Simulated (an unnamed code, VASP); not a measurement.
**One calculation of Zn, two programs**

```
Zn
1.0
     2.65319    0.00000    0.00000
    -1.32659    2.29773    0.00000
     0.00000    0.00000    4.90257
Zn
2
Cartesian
  0.0000 1.5318 1.2256
  1.3266 0.7659 3.6769
```

Alike in both runs: task single point; functional r2SCAN; k mesh 23 × 23 × 11; occupations fermi-dirac, width 0.1 eV; no spin polarisation.

```csv
,VASP,unnamed code
version,VASP 6.6.1,unnamed code
potentials or method,"VASP PAW PBE potentials, release 64 (Zn)","plane waves (500 eV) with PAW, scalar-relativistic"
plane-wave cutoff (eV),520,500
valence electrons in the cell,24,24
```

VASP gave:

- pressure (GPa): -2.9
- traceless stress, the component that is largest in VASP (GPa): 1.02

Which values does the unnamed code return?

Pressure (GPa): -3.2; traceless stress, the component that is largest in VASP (GPa): 1.07.

VASP's potentials were made for PBE, not for r2SCAN.
